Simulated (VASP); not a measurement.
Input of a VASP 6.6.1 run:

The input INCAR:

```
  PREC = Accurate
  ENCUT = 600
  EDIFF = 1E-7
  ISMEAR = 0
  SIGMA = 0.02
  LREAL = False
  LASPH = True
  NELM = 120
  ALGO = Normal
  ISIF = 3
  LWAVE = False
  LCHARG = False
  GGA = PE
  IVDW = 12
  IBRION = 2
  NSW = 90
  EDIFFG = -0.025
  GGA_COMPAT = False
  NELMIN = 4
```

File KPOINTS:

```
Automatic mesh
0
Gamma
  10 10 10
```

The input POSCAR:

```
SnO
1.0
    3.1065128348      0.0000000000      0.0000000000
    0.0000000000      3.1065128348      0.0000000000
    0.0000000000      0.0000000000      3.1065128348
Sn O
1 1
Direct
    0.0000000000      0.0000000000      0.0000000000
    0.5000000000      0.5000000000      0.5000000000
```

Potentials or basis: VASP PAW PBE potentials, release 64 (Sn_d, O).

Run with:

```sh
$ cat potpaw_PBE.64/Sn_d/POTCAR potpaw_PBE.64/O/POTCAR > POTCAR
$ mpirun -np 1 vasp_std > vasp.out
```

What does it give for the relaxed volume?

14.91 Å³/atom.

Predict the space group after relaxing (to 0.05 Å).

Pm-3m (No. 221).

Estimate the dispersion energy per atom.

-0.279 eV.

Estimate the band gap on the k mesh.

zero (band 10 reaches 8.50 eV, above the bottom of band 11 at 8.41 eV).

Final structure:
```
Sn O
1.0
     3.10103    0.00000    0.00000
     0.00000    3.10103    0.00000
     0.00000    0.00000    3.10103
Sn O
1 1
Direct
  0.00000 0.00000 0.00000
  0.50000 0.50000 0.50000
```

Caveat: spin-orbit coupling is left out, which moves the levels of the heavy elements; pairwise dispersion overbinds metals, which lowers pressure and volume.

The PBE+D3(BJ) cell relaxation behind this (2 atoms in its input) took 45 s of wall time on one MPI rank of AMD EPYC 9R45 (Zen 5). The host was shared with other jobs, which can slow a run.
